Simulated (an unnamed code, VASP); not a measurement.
# Mg3Si2N in VASP and in the unnamed code

```
CELL_PARAMETERS angstrom
2.81478 0.00000 0.00000
0.00000 2.81478 0.00000
0.00000 0.00000 11.10469
ATOMIC_POSITIONS crystal
Mg 0.00000 0.00000 0.00000
Mg 0.00000 0.00000 0.61054
Mg 0.00000 0.00000 0.38946
Si 0.50000 0.50000 0.81320
Si 0.50000 0.50000 0.18680
N 0.50000 0.50000 0.50000
```

Change from the starting cell: species swapped into the MgSc3Ru2 type (P4/mmm, No. 123).

Alike in both runs: functional PBE; k mesh 14 × 14 × 4; occupations gaussian, width 0.1 eV; no spin polarisation.

The unnamed code relaxed the structure, and its values are those at the end. VASP's run is a single point on that final structure, the one shown.

```csv
,VASP,unnamed code
version,VASP 6.6.1,unnamed code
potentials or method,"VASP PAW PBE potentials, release 64 (Mg, Si, N)","scalar-relativistic, plane waves, PAW"
plane-wave cutoff (eV),520,420
valence electrons in the cell,19,43
```

```csv
,VASP,unnamed code,unnamed code less VASP
gap on the k mesh at the Fermi level (eV),none,none,-
pressure (GPa),-0.2,0.0,+0.25
```

A gap of «none» marks a metal or a gap that the smearing closes. The functional is the same, so the differences come from potentials, cutoffs and numerics. VASP's potentials hold 19 valence electrons a cell and the unnamed code's 43, so a difference there can come from the potentials and not from the codes.

Time and hardware:

- unnamed code: 118 s of wall time on 1 thread of an Intel Xeon at 2.5 GHz (Skylake/Cascade Lake), started by `dft run input.yaml --threads 1 --pin off --max-ram 2560MiB --backend cpu --events-out ev --progress --plain --runs-dir out`.

Each run was timed once on a host shared with other jobs, which can slow it. The unnamed code's time covers its whole relaxation, of 5 steps. The unnamed code was a development build. These times show the scale of the cost.
